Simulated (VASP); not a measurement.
# BaTiO3 (R3m) in VASP: further runs

BaTiO3 is run at these levels: r2SCAN; tasks: relaxation of the atoms, relaxation of cell and atoms.

Everything below comes from runs of VASP 6.6.1. Logs are shortened: lines on timing, memory, paths and dates and some standing lists are left out, and cuts for length are marked.

## 1. The cell of the first run

It takes space group R3m (No. 160, trigonal). Conventional cell: a = 5.792 Å, b = 5.792 Å, c = 7.132 Å, α = 90.00°, β = 90.00°, γ = 120.00°. Within 3.7 Å of Ba (site symmetry 3m) lie 12 O at 2.83 to 2.98 Å and 8 Ti at 3.47 to 3.66 Å. Ti (site symmetry 3m) has 6 O at 1.91 to 2.21 Å within 2.5 Å. Within 2.5 Å of O (site symmetry m) lie 2 Ti at 1.91 to 2.21 Å.

## 2. Relaxation of the atoms, r2SCAN

File POSCAR:

```
BaTiO3
1.0
    2.8959402200      1.6719718600      2.3772984800
   -2.8959402200      1.6719718600      2.3772984800
    0.0000000000     -3.3439437300      2.3772984800
Ba Ti O
1 1 3
Direct
   -0.0031781100     -0.0031781100     -0.0031781100
    0.4833838600      0.4833838600      0.4833838600
    0.5098193700      0.5098193700      0.0193555100
    0.0193555100      0.5098193700      0.5098193700
    0.5098193700      0.0193555100      0.5098193700
```

File INCAR.step1:

```
SYSTEM = BaTiO3
  PREC = Accurate
  ENCUT = 520
  ISMEAR = -1
  SIGMA = 0.02
  LREAL = .FALSE.
  LASPH = .TRUE.
  NELM = 60
  GGA = PE
  ALGO = Normal
  EDIFF = 1E-4
  LWAVE = .TRUE.
  LCHARG = .FALSE.
  KPAR = 2
```

File INCAR.step2:

```
SYSTEM = BaTiO3
  PREC = Accurate
  ENCUT = 520
  EDIFF = 1E-7
  ISMEAR = -1
  SIGMA = 0.02
  LREAL = .FALSE.
  LASPH = .TRUE.
  NELM = 60
  ALGO = Normal
  ISIF = 2
  LWAVE = .FALSE.
  LCHARG = .FALSE.
  METAGGA = R2SCAN
  LMIXTAU = .TRUE.
  IBRION = 2
  NSW = 50
  EDIFFG = -0.01
  ISTART = 1
  KPAR = 2
```

File KPOINTS:

```
Automatic mesh
0
G
  8 8 8
  0 0 0
```

Potentials or basis: VASP PAW PBE potentials, release 64 (Ba_sv, Ti_sv, O).

Run with:

```bash
$ cat potpaw_PBE.64/Ba_sv/POTCAR potpaw_PBE.64/Ti_sv/POTCAR potpaw_PBE.64/O/POTCAR > POTCAR
$ cp INCAR.step1 INCAR
$ mpirun -np 2 vasp_std > vasp.out
$ cp INCAR.step2 INCAR
$ mpirun -np 2 vasp_std > vasp.out
```

OUTCAR:

```text
SYSTEM = BaTiO3
   PREC = Accurate
   ENCUT = 520
   EDIFF = 1E-7
   ISMEAR = -1
   LREAL = .FALSE.
   LASPH = .TRUE.
   NELM = 60
   ISIF = 2
   METAGGA = R2SCAN
   IBRION = 2
   NSW = 50
   EDIFFG = -0.01
   ISTART = 1

 ion  position               nearest neighbor table
   1  0.997  0.997  0.997-   3 2.83   4 2.83   5 2.83   4 2.90   5 2.90   5 2.90   4 2.90   3 2.90
                             3 2.90   3 2.98   4 2.98   5 2.98   2 3.47   2 3.52   2 3.52   2 3.52
   2  0.483  0.483  0.483-   4 1.91   5 1.91   3 1.91   5 2.21   4 2.21   3 2.21   1 3.47   1 3.52
                             1 3.52   1 3.52   1 3.58   1 3.58   1 3.58   1 3.66
   3  0.510  0.510  0.019-   2 1.91   2 2.21   1 2.83   1 2.90   1 2.90   1 2.98
   4  0.019  0.510  0.510-   2 1.91   2 2.21   1 2.83   1 2.90   1 2.90   1 2.98
   5  0.510  0.019  0.510-   2 1.91   2 2.21   1 2.83   1 2.90   1 2.90   1 2.98

  LATTYP: Found a trigonal (rhomboedric) cell.
 ALAT       =     4.1028657937
 COS(alpha) =     0.0035980740

  Lattice vectors:

 A1 = (   2.8959402200,   1.6719718600,   2.3772984800)
 A2 = (  -2.8959402200,   1.6719718600,   2.3772984800)
 A3 = (   0.0000000000,  -3.3439437300,   2.3772984800)

Analysis of symmetry for initial positions (statically):
=====================================================================
 Subroutine PRICEL returns:
 Original cell was already a primitive cell.

 Routine SETGRP: Setting up the symmetry group for a
 trigonal (rhombohedral) supercell.

 Subroutine GETGRP returns: Found  6 space group operations
 (whereof  6 operations were pure point group operations)
 out of a pool of 12 trial point group operations.

The static configuration has the point symmetry C_3v.

Analysis of symmetry for dynamics (positions and initial velocities):
=====================================================================
 Subroutine PRICEL returns:
 Original cell was already a primitive cell.

 Routine SETGRP: Setting up the symmetry group for a
 trigonal (rhombohedral) supercell.

 Subroutine GETGRP returns: Found  6 space group operations
 (whereof  6 operations were pure point group operations)
 out of a pool of 12 trial point group operations.

The dynamic configuration has the point symmetry C_3v.

 Subroutine INISYM returns: Found  6 space group operations
 (whereof  6 operations are pure point group operations),
 and found     1 'primitive' translations

----------------------------------------------------------------------------------------

                                     Primitive cell

  volume of cell :      69.0643

  direct lattice vectors                    reciprocal lattice vectors
     2.895940220  1.671971860  2.377298480     0.172655498  0.099682698  0.140215180
    -2.895940220  1.671971860  2.377298480    -0.172655498  0.099682698  0.140215180
     0.000000000 -3.343943730  2.377298480     0.000000000 -0.199365396  0.140215179

  length of vectors
     4.102865794  4.102865794  4.102865795     0.243735221  0.243735221  0.243735221

  position of ions in fractional coordinates (direct lattice)
     0.996821890  0.996821890  0.996821890
     0.483383860  0.483383860  0.483383860
     0.509819370  0.509819370  0.019355510
     0.019355510  0.509819370  0.509819370
     0.509819370  0.019355510  0.509819370

  ion indices of the primitive-cell ions
   primitive index   ion index
                 1           1
                 2           2
                 3           3
                 4           4
                 5           5

----------------------------------------------------------------------------------------

 KPOINTS: Automatic mesh

Automatic generation of k-mesh.
 Grid dimensions read from file:
 generate k-points for:    8    8    8

 Generating k-lattice:

  Cartesian coordinates                     Fractional coordinates (reciprocal lattice)
     0.021581937  0.012460337  0.017526897     0.125000000  0.000000000  0.000000000
    -0.021581937  0.012460337  0.017526897     0.000000000  0.125000000  0.000000000
[... 46 lines left out ...]
   POTIM  = 0.5000    time-step for ionic-motion
   TEBEG  =    0.0;   TEEND  =   0.0 temperature during run
   PSTRESS=    0.0 pullay stress
   NELECT =      40.0000    total number of electrons
   NUPDOWN=      -1.0000    fix difference up-down
   EMIN   =  10.00;   EMAX   =-10.00  energy-range for DOS
   EFERMI =   0.00;   METHOD = LEGACY
   ISMEAR =    -1;   SIGMA  =   0.02  broadening in eV -4-tet -1-fermi 0-gaus
   EFERMI_NEDOS =   21; number of points for ismear=-14 and -15
   IALGO  =     38    algorithm
   IMIX   =      4    mixing-type and parameters
     AMIX     =   0.40;   BMIX     =  1.00
     AMIX_MAG =   1.60;   BMIX_MAG =  1.00
  volume/ion in A,a.u.               =      13.81        93.21
  Fermi-wavevector in a.u.,A,eV,Ry     =   1.364616  2.578750 25.336438  1.862176
  Thomas-Fermi vector in A             =   2.490916
   LORBIT       =      0    0 simple, 1 ext, 2 COOP (PROOUT), +10 PAW based schemes
   METAGGA = R2SCAN    functional components
   LHFCALC =     F    Hartree Fock is set to
   AEXX    =    0.0000 exact exchange contribution
   IVDW    =     0    specifies the selected vdW correction
   LEPSILON=     F    determine dielectric tensor
   LRPA    =     F    only Hartree local field effects (RPA)
 conjugate gradient relaxation of ions
 non-spin polarized calculation
  energy-cutoff  :      520.00
  volume of cell :       69.06
 maximum number of plane-waves:      1871
   NGX = 15   NGY = 15   NGZ = 15

--------------------------------------- Ionic step        1  -------------------------------------------

 number of electron      39.9999995 magnetization

 Free energy of the ion-electron system (eV)
  ---------------------------------------------------
  ext. energy  EPLUGINS =         0.00000000
  ---------------------------------------------------
  free energy    TOTEN  =       -74.20022418 eV

  energy without entropy =      -74.20022418  energy(sigma->0) =      -74.20022418

------------------------ aborting loop because EDIFF is reached ----------------------------------------

  FORCE on cell =-STRESS in cart. coord.  units (eV):
  Direction    XX          YY          ZZ          XY          YZ          ZX
  --------------------------------------------------------------------------------------
  -------------------------------------------------------------------------------------
  Total       -3.2569517     -3.2569517     -3.0172469      0.0000000      0.0000000     -0.0000000
  in kB      -75.5558993    -75.5558991    -69.9951448      0.0000000      0.0000001     -0.0000000
  external PRESSURE =     -73.7023144 kB  Pullay stress =       0.0000000 kB
[... 219 lines left out ...]
  energy  without entropy=      -74.2248993293  energy(sigma->0) =      -74.22489933

--------------------------------------- Ionic step        7  -------------------------------------------

 number of electron      39.9999980 magnetization

 Free energy of the ion-electron system (eV)
  ---------------------------------------------------
  ext. energy  EPLUGINS =         0.00000000
  ---------------------------------------------------
  free energy    TOTEN  =       -74.22491636 eV

  energy without entropy =      -74.22491636  energy(sigma->0) =      -74.22491636

 E-fermi :   3.3396     XC(G=0): -11.4645

 val. band max:        2.8805885320   @ k =   0.5000   0.5000   0.5000
 cond. band min:       5.9164437004   @ k =  -0.1250   0.1250   0.0000
 fundamental gap:      3.0358551683
 Fermi energy:         3.3395508977

 k-point     1 :       0.0000    0.0000    0.0000
  band No.  band energies     occupation
      1     -55.6504      2.00000
      2     -30.8543      2.00000
      3     -30.8451      2.00000
      4     -30.8451      2.00000
      5     -22.7734      2.00000
      6     -14.7134      2.00000
[... 637 lines left out ...]
     23       6.9232      0.00000
     24       8.1076      0.00000

 [... further k-points ...]

------------------------ aborting loop because EDIFF is reached ----------------------------------------

  FORCE on cell =-STRESS in cart. coord.  units (eV):
  Direction    XX          YY          ZZ          XY          YZ          ZX
  --------------------------------------------------------------------------------------
  -------------------------------------------------------------------------------------
  Total       -2.2067949     -2.2067949     -1.8542599      0.0000000      0.0000000      0.0000000
  in kB      -51.1939969    -51.1939967    -43.0157664      0.0000000      0.0000001      0.0000000
  external PRESSURE =     -48.4679200 kB  Pullay stress =       0.0000000 kB
[... 20 lines left out ...]
  FREE ENERGIE OF THE ION-ELECTRON SYSTEM (eV)
  ---------------------------------------------------
  free  energy   TOTEN  =       -74.2249163554 eV

  energy  without entropy=      -74.2249163554  energy(sigma->0) =      -74.22491636

 reached required accuracy - stopping structural energy minimisation
```

Wall time 9.3 min (2 MPI ranks of AMD EPYC 9R45 (Zen 5), shared host); peak memory 0.25 GiB.

Results:

| Quantity | Value |
| --- | --- |
| Free energy | -74.2249 eV |
| Energy gained by relaxing | 4.9 meV/atom |
| Ionic steps | 7 |
| Pressure after relaxing | -4.8 GPa |
| Largest force after relaxing | 0.009 eV/Å |
| Band gap on the k mesh | 3.04 eV (least direct gap 3.56 eV) |

Forces on the atoms (eV/Å):
```
Ba   0.000  0.000 -0.003
Ti   0.000  0.000 -0.009
O    0.000 -0.007  0.004
O    0.006  0.004  0.004
O   -0.006  0.004  0.004
```

Stress tensor (GPa, compression positive):
```
-5.12  0.00  0.00
 0.00 -5.12  0.00
 0.00  0.00 -4.30
```

Step by step:
```csv
step,energy change (eV),largest force (eV/Å),pressure (GPa)
1,0.0000,0.4716,-7.37
2,-0.0209,0.2092,-5.76
3,-0.0233,0.0794,-4.97
4,-0.0241,0.0641,-4.89
5,-0.0245,0.0443,-4.79
6,-0.0247,0.0157,-4.83
7,-0.0247,0.0088,-4.85
```

Final structure:
```yaml
crystal:
  lattice:
    - [2.89594, 1.67197, 2.37730]
    - [-2.89594, 1.67197, 2.37730]
    - [0.00000, -3.34394, 2.37730]
  atoms:
    - { symbol: Ba, position: [0.99452, 0.99452, 0.99452] }
    - { symbol: Ti, position: [0.47833, 0.47833, 0.47833] }
    - { symbol: O, position: [0.51047, 0.51047, 0.02541] }
    - { symbol: O, position: [0.02541, 0.51047, 0.51047] }
    - { symbol: O, position: [0.51047, 0.02541, 0.51047] }
```

Levels at points of the mesh, in eV from the valence-band top:
| k point | band 17 | band 18 | band 19 | band 20 | band 21 | band 22 | band 23 | band 24 |
| --- | --- | --- | --- | --- | --- | --- | --- | --- |
| (0.00, 0.00, 0.00) | -0.97 | -0.75 | -0.64 | -0.64 | 3.06 | 3.06 | 3.20 | 4.78 |
| (0.50, 0.00, 0.00) | -1.56 | -1.45 | -1.10 | -0.95 | 3.19 | 4.05 | 4.22 | 4.74 |
| (0.50, 0.50, 0.00) | -1.63 | -0.94 | -0.86 | -0.09 | 4.13 | 4.18 | 4.47 | 5.14 |
| (0.50, 0.50, 0.50) | -2.34 | -0.04 | -0.04 | 0.00 | 4.44 | 4.71 | 4.71 | 6.85 |

Caveat: the PAW data sets were made with another functional, which shifts forces and pressure a little; spin-orbit coupling is left out, which moves the levels of the heavy elements. r2SCAN opens gaps a little over a GGA but as a rule still falls short of measured ones.

## 3. Relaxation of cell and atoms, r2SCAN

This run uses another cell than the first one, of 12.84 Å³/atom.

File POSCAR:

```
BaTiO3
1.0
    2.8273666100      1.6323808700      2.3183934900
   -2.8273666100      1.6323808700      2.3183934900
    0.0000000000     -3.2647617400      2.3183934900
Ba Ti O
1 1 3
Direct
    0.0000000000      0.0000000000      0.0000000000
    0.4845000000      0.4845000000      0.4845000000
    0.5086000000      0.5086000000      0.0175000000
    0.0175000000      0.5086000000      0.5086000000
    0.5086000000      0.0175000000      0.5086000000
```

INCAR.step1, as its differences from that of step 2:

```diff
@@ -2,3 +2,3 @@
   PREC = Accurate
-  ENCUT = 520
+  ENCUT = 600
   ISMEAR = -1
@@ -13,2 +13 @@
   LCHARG = .FALSE.
-  KPAR = 2
```

File INCAR.step2:

```
SYSTEM = BaTiO3
  PREC = Accurate
  ENCUT = 600
  EDIFF = 1E-7
  ISMEAR = -1
  SIGMA = 0.02
  LREAL = .FALSE.
  LASPH = .TRUE.
  NELM = 60
  ALGO = Normal
  ISIF = 3
  LWAVE = .FALSE.
  LCHARG = .FALSE.
  METAGGA = R2SCAN
  LMIXTAU = .TRUE.
  IBRION = 2
  NSW = 80
  EDIFFG = -0.01
  ISTART = 1
```

File KPOINTS:

```
Automatic mesh
0
G
  6 6 6
  0 0 0
```

Potentials or basis: VASP PAW PBE potentials, release 64 (Ba_sv, Ti_sv, O).

Run with:

```bash
$ cat potpaw_PBE.64/Ba_sv/POTCAR potpaw_PBE.64/Ti_sv/POTCAR potpaw_PBE.64/O/POTCAR > POTCAR
$ cp INCAR.step1 INCAR
$ mpirun -np 1 vasp_std > vasp.out
$ cp INCAR.step2 INCAR
$ mpirun -np 1 vasp_std > vasp.out
```

Run time: 15 min. Hardware: 1 thread of AMD EPYC 9R45 (Zen 5), shared host; peak memory 0.21 GiB.

Results (log left out):

| Property | Result |
| --- | --- |
| Free energy | -74.2794 eV |
| Relaxed volume | 13.14 Å³/atom |
| Relaxed cell | a = 4.035 Å, b = 4.035 Å, c = 4.035 Å, α = 89.81°, β = 89.81°, γ = 89.81° |
| Space group after relaxing (to 0.1 Å) | R3m (No. 160) |
| Energy gained by relaxing | 3.4 meV/atom |
| Ionic steps | 11 |
| Pressure after relaxing | 0.0 GPa |
| Band gap on the k mesh | 2.77 eV (least direct gap 3.21 eV) |

Step by step:
| step | energy change (eV) | largest force (eV/Å) | pressure (GPa) | volume (Å³) |
| --- | --- | --- | --- | --- |
| 1 | 0.0000 | 0.2542 | 3.77 | 64.20 |
| 2 | 0.0091 | 0.3087 | -4.27 | 67.05 |
| 3 | -0.0155 | 0.0907 | 0.03 | 65.44 |
| 4 | -0.0155 | 0.0912 | 0.10 | 65.41 |
| 5 | -0.0162 | 0.0628 | 0.09 | 65.48 |
| 6 | -0.0167 | 0.0408 | 0.07 | 65.58 |
| 7 | -0.0169 | 0.0300 | -0.07 | 65.66 |
| 8 | -0.0169 | 0.0239 | -0.15 | 65.71 |
| 9 | -0.0169 | 0.0248 | 0.21 | 65.62 |
| 10 | -0.0170 | 0.0010 | 0.04 | 65.66 |
| 11 | -0.0170 | 0.0010 | 0.00 | 65.68 |

Final structure:
```
Ba Ti O
1.0
     2.84836    1.64450    2.33706
    -2.84836    1.64450    2.33706
     0.00000   -3.28900    2.33706
Ba Ti O
1 1 3
Direct
  0.99753 0.99753 0.99753
  0.48425 0.48425 0.48425
  0.50933 0.50933 0.01878
  0.01878 0.50933 0.50932
  0.50933 0.01878 0.50932
```

Levels at points of the mesh, in eV from the valence-band top:
| k point | band 16 | band 17 | band 18 | band 19 | band 20 | band 21 | band 22 | band 23 | band 24 |
| --- | --- | --- | --- | --- | --- | --- | --- | --- | --- |
| (0.00, 0.00, 0.00) | -1.32 | -1.06 | -0.56 | -0.45 | -0.45 | 2.77 | 2.77 | 2.90 | 4.68 |
| (0.50, 0.00, 0.00) | -2.04 | -1.66 | -1.58 | -0.99 | -0.88 | 2.92 | 4.07 | 4.18 | 4.65 |
| (0.50, 0.50, 0.00) | -2.63 | -1.68 | -0.92 | -0.87 | -0.09 | 4.14 | 4.15 | 4.50 | 5.26 |
| (0.50, 0.50, 0.50) | -2.41 | -2.37 | -0.02 | -0.02 | 0.00 | 4.60 | 4.76 | 4.76 | 7.14 |

Caveat: the PAW data sets were made with another functional, which shifts forces and pressure a little; spin-orbit coupling is left out, which moves the levels of the heavy elements.

## 4. Relaxation of the atoms, r2SCAN

This run uses another cell than the first one, of 12.25 Å³/atom.

File POSCAR:

```
BaTiO3
1.0
    2.7822549300      1.6063356300      2.2839733800
   -2.7822549300      1.6063356300      2.2839733800
    0.0000000000     -3.2126712700      2.2839733800
Ba Ti O
1 1 3
Direct
   -0.0031781200     -0.0031781200     -0.0031781200
    0.4833838600      0.4833838600      0.4833838600
    0.5098193700      0.5098193700      0.0193555100
    0.0193555100      0.5098193700      0.5098193700
    0.5098193700      0.0193555100      0.5098193700
```

File INCAR.step1:

```
ALGO = Normal
EDIFF = 1E-4
ENCUT = 520
GGA = PE
ISMEAR = -1
KPAR = 4
LASPH = T
LCHARG = F
LREAL = F
LWAVE = T
NELM = 60
PREC = Accurate
SIGMA = 0.02
```

File INCAR.step2:

```
ALGO = Normal
EDIFF = 1E-6
EDIFFG = -0.01
ENCUT = 520
IBRION = 2
ISIF = 2
ISMEAR = -1
ISTART = 1
KPAR = 4
LASPH = T
LCHARG = F
LMIXTAU = T
LREAL = F
LWAVE = F
METAGGA = R2SCAN
NELM = 60
NSW = 50
PREC = Accurate
SIGMA = 0.02
```

File KPOINTS:

```
k-points
0
Gamma
  8 8 8
```

Run with:

```bash
$ cat potpaw_PBE.64/Ba_sv/POTCAR potpaw_PBE.64/Ti_sv/POTCAR potpaw_PBE.64/O/POTCAR > POTCAR
$ cp INCAR.step1 INCAR
$ mpirun -np 4 vasp_std > vasp.out
$ cp INCAR.step2 INCAR
$ mpirun -np 4 vasp_std > vasp.out
```

It took 17 min on 4 MPI ranks of Oxide Virtual Turin-like, shared host; peak memory 0.23 GiB.

Results (log left out):

```yaml
Free_energy: -74.1351 eV
Energy_gained_by_relaxing: 12.9 meV/atom
Ionic_steps: 12
Pressure_after_relaxing: 10.4 GPa
Largest_force_after_relaxing: 0.006 eV/Å
Band_gap_on_the_k_mesh: 2.30 eV (least direct gap 2.42 eV)
```

Forces in eV/Å, atoms in the order of the input:
```
Ba   0.000  0.000  0.006
Ti   0.000  0.000  0.001
O    0.000  0.001 -0.002
O   -0.001 -0.001 -0.002
O    0.001 -0.001 -0.002
```

Stress tensor (GPa, compression positive):
```
10.91  0.00  0.00
 0.00 10.91  0.00
 0.00  0.00  9.42
```

Step by step:
| step | energy change (eV) | largest force (eV/Å) | pressure (GPa) |
| --- | --- | --- | --- |
| 1 | 0.0000 | 0.9283 | 14.64 |
| 2 | -0.0520 | 0.2091 | 11.65 |
| 3 | -0.0531 | 0.2071 | 11.26 |
| 4 | -0.0600 | 0.1201 | 11.10 |
| 5 | -0.0629 | 0.0822 | 10.92 |
| 6 | -0.0629 | 0.0770 | 10.93 |
| 7 | -0.0639 | 0.0404 | 10.73 |
| 8 | -0.0642 | 0.0388 | 10.56 |
| 9 | -0.0642 | 0.0414 | 10.53 |
| 10 | -0.0644 | 0.0172 | 10.47 |
| 11 | -0.0644 | 0.0129 | 10.44 |
| 12 | -0.0644 | 0.0056 | 10.41 |

Final structure:
```yaml
crystal:
  lattice:
    - [2.78225, 1.60634, 2.28397]
    - [-2.78225, 1.60634, 2.28397]
    - [0.00000, -3.21267, 2.28397]
  atoms:
    - { symbol: Ba, position: [0.00225, 0.00225, 0.00225] }
    - { symbol: Ti, position: [0.49815, 0.49815, 0.49815] }
    - { symbol: O, position: [0.50571, 0.50571, 0.00739] }
    - { symbol: O, position: [0.00739, 0.50571, 0.50571] }
    - { symbol: O, position: [0.50571, 0.00739, 0.50571] }
```

Levels at points of the mesh, in eV from the valence-band top:
```csv
k point,band 16,band 17,band 18,band 19,band 20,band 21,band 22,band 23,band 24
"(0.00, 0.00, 0.00)",-1.23,-1.19,-0.18,-0.13,-0.13,2.30,2.30,2.34,4.56
"(0.50, 0.00, 0.00)",-2.03,-1.86,-1.85,-0.79,-0.74,2.48,4.13,4.14,4.57
"(0.50, 0.50, 0.00)",-2.85,-1.75,-0.87,-0.85,-0.10,4.14,4.15,4.60,5.52
"(0.50, 0.50, 0.50)",-2.38,-2.38,-0.01,0.00,0.00,4.88,4.88,4.88,7.60
```

Caveat: the PAW data sets were made with another functional, which shifts forces and pressure a little; spin-orbit coupling is left out, which moves the levels of the heavy elements.

## 5. Overview

| task | cell | k mesh | cutoff (eV) | gap on the mesh (eV) | pressure (GPa) | largest force (eV/Å) |
| --- | --- | --- | --- | --- | --- | --- |
| relaxation of the atoms | atoms relaxed from a = 4.103 Å, angles 89.8°, 5 atoms, atomic positions A | 8 × 8 × 8 | 520 | 3.04 | -4.8 | 0.01 |
| relaxation of cell and atoms | relaxed from a = 4.004 Å, angles 89.8°, 5 atoms, atomic positions B | 6 × 6 × 6 | 600 | 2.77 | 0.0 | - |
| relaxation of the atoms | atoms relaxed from a = 3.942 Å, angles 89.8°, 5 atoms, atomic positions A | 8 × 8 × 8 | 520 | 2.30 | 10.4 | 0.01 |

Alike in all rows: level r2SCAN; potentials or basis VASP PAW PBE potentials, release 64 (Ba_sv, Ti_sv, O); no spin polarisation; smearing fermi-dirac 0.02 eV.

Caveats: the PAW data sets were made with another functional, which shifts forces and pressure a little; spin-orbit coupling is left out, which moves the levels of the heavy elements.

Total energies depend on the potentials used, so only differences within one code and one set of settings carry meaning.
